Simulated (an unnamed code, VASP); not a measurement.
**Cr in VASP and in the unnamed code**

Contents of INCAR:

```
SYSTEM = Cr
PREC     = Accurate       ! precision mode
ENCUT    = 500            ! plane-wave cutoff, eV
EDIFF    = 1E-6           ! SCF threshold, eV
ISMEAR   = -1             ! smearing method
SIGMA    = 0.1            ! smearing width, eV
LREAL    = .False.        ! projectors in reciprocal space
LASPH    = .True.         ! aspherical terms in the spheres
NELM     = 200            ! most SCF steps
ALGO     = Normal         ! electronic algorithm
ISIF     = 2              ! what is computed and relaxed
LWAVE    = .False.        ! write WAVECAR
LCHARG   = .False.        ! write CHGCAR
MAGMOM   = 0 0 0          ! initial moments
LORBIT   = 11             ! projections on sites
LSORBIT  = .True.         ! spin-orbit coupling
GGA_COMPAT= .False.      
LORBMOM  = .True.       
LMAXMIX  = 4              ! l up to which the mixer works
GGA      = CA             ! functional
NBANDS   = 23             ! bands
```

File KPOINTS:

```
regular mesh
0
Gamma
  15 15 15
  0 0 0
```

File POSCAR:

```
Cr
1.0
    0.0000000000      1.7726654200      1.7726654200
    1.7726654200      0.0000000000      1.7726654200
    1.7726654200      1.7726654200      0.0000000000
Cr
1
Direct
    0.0000000000      0.0000000000      0.0000000000
```

Input for the unnamed code:

```yaml
crystal:
  lattice:
    - [0.0, 1.77266542, 1.77266542]
    - [1.77266542, 0.0, 1.77266542]
    - [1.77266542, 1.77266542, 0.0]
  atoms:
    - { symbol: Cr, position: [0.0, 0.0, 0.0] }
hamiltonian:
  xc: lda
  pseudopotentials:
    kind: paw_fr
    paw:
      Cr: "pseudopotentials/Cr.paw"
basis:
  ecutwfc: 420
  fft_grid_basis: typed
kpoints:
  mp_grid: { grid: [15, 15, 15], shift: [0, 0, 0] }
magnetization:
  noncollinear: true
  spin_orbit: true
scf:
  occupations: { method: fermi_dirac, width: 0.1 }
```

Alike in both runs: task single point; functional LDA; k mesh 15 × 15 × 15; occupations fermi-dirac, width 0.1 eV; non-collinear spin, spin-orbit coupling.

|  | VASP | unnamed code |
| --- | --- | --- |
| version | VASP 6.6.1 | unnamed code |
| potentials or method | VASP PAW LDA potentials, release 64 (Cr_pv), cutoff 500 eV | plane waves (420 eV) with PAW, fully relativistic with spin-orbit coupling |
| valence electrons in the cell | 12 | 14 |

|  | VASP | unnamed code | unnamed code less VASP |
| --- | --- | --- | --- |
| net moment per atom (μB) | 0.00 | 0.00 | 0.000 |

LDA's correlation is that of Perdew and Zunger in VASP and of Perdew and Wang (1992) in the unnamed code. VASP's potentials hold 12 valence electrons a cell and the unnamed code's 14, so a difference there can come from the potentials and not from the codes.
